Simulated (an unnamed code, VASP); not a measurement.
Two plane-wave programs on CsTl

The input POSCAR:

```
CsTl
1.0
    4.1869210000      0.0000000000      0.0000000000
    0.0000000000      4.1869210000      0.0000000000
    0.0000000000      0.0000000000      4.1869210000
Cs Tl
1 1
Direct
    0.0000000000      0.0000000000      0.0000000000
    0.5000000000      0.5000000000      0.5000000000
```

The input INCAR.step1:

```
SYSTEM = CsTl
PREC     = Accurate       ! precision mode
ENCUT    = 550            ! plane-wave cutoff, eV
ISMEAR   = -4             ! smearing method
SIGMA    = 0.1            ! smearing width, eV
LREAL    = .FALSE.        ! projectors in reciprocal space
LASPH    = .TRUE.         ! aspherical terms in the spheres
NELM     = 120            ! most SCF steps
NBANDS   = 18             ! bands
GGA      = PE             ! functional
ALGO     = Normal         ! electronic algorithm
EDIFF    = 1E-5           ! SCF threshold, eV
LWAVE    = .TRUE.         ! write WAVECAR
LCHARG   = .FALSE.        ! write CHGCAR
GGA_COMPAT= .FALSE.
```

The input INCAR.step2:

```
SYSTEM = CsTl
PREC     = Accurate       ! precision mode
ENCUT    = 550            ! plane-wave cutoff, eV
EDIFF    = 1E-6           ! SCF threshold, eV
ISMEAR   = -4             ! smearing method
SIGMA    = 0.1            ! smearing width, eV
LREAL    = .FALSE.        ! projectors in reciprocal space
LASPH    = .TRUE.         ! aspherical terms in the spheres
NELM     = 120            ! most SCF steps
ALGO     = Normal         ! electronic algorithm
ISIF     = 2              ! what is computed and relaxed
LWAVE    = .FALSE.        ! write WAVECAR
LCHARG   = .FALSE.        ! write CHGCAR
METAGGA  = R2SCAN         ! meta-GGA
LMIXTAU  = .TRUE.       
NBANDS   = 18             ! bands
ISTART   = 1            
GGA_COMPAT= .FALSE.
```

The input KPOINTS:

```
Automatic mesh
0
G
  4 4 4
  0 0 0
```

Input for the unnamed code:

```yaml
crystal:
  lattice:
    - [4.186921, 0.0, 0.0]
    - [0.0, 4.186921, 0.0]
    - [0.0, 0.0, 4.186921]
  atoms:
    - { symbol: Cs, position: [0.0, 0.0, 0.0] }
    - { symbol: Tl, position: [0.5, 0.5, 0.5] }
  symmetry: { tolerance: 0.0003 }
kpoints:
  mp_grid: { grid: [4, 4, 4], shift: [0, 0, 0] }
magnetization:
  spin_polarized: false
scf:
  occupations: { method: tetrahedron_uncorrected }
hamiltonian:
  pseudopotentials: { kind: paw }
  xc: r2scan
basis:
  ecutwfc: 500
output:
  forces: true
  stress: true
  eigenvalues: true
```

Alike in both runs: task single point; functional r2SCAN; k mesh 4 × 4 × 4; no spin polarisation.

|  | VASP | unnamed code |
| --- | --- | --- |
| version | VASP 6.6.1 | unnamed code |
| potentials or method | VASP PAW PBE potentials, release 64 (Cs_sv, Tl_d), cutoff 550 eV | PAW plane waves |
| occupations | tetrahedron | tetrahedron-uncorrected |
| valence electrons in the cell | 22 | 22 |

|  | VASP | unnamed code | unnamed code less VASP |
| --- | --- | --- | --- |
| gap on the k mesh at the Fermi level (eV) | none | none | - |
| pressure (GPa) | 5.7 | 5.6 | -0.05 |

VASP's potentials were made for PBE, not for r2SCAN. A gap of «none» marks a metal or a gap that the smearing closes. The unnamed code's warnings: band table not solved further.

The k mesh is coarse, so the values compare programs but aren't converged. Spin-orbit coupling is off throughout.
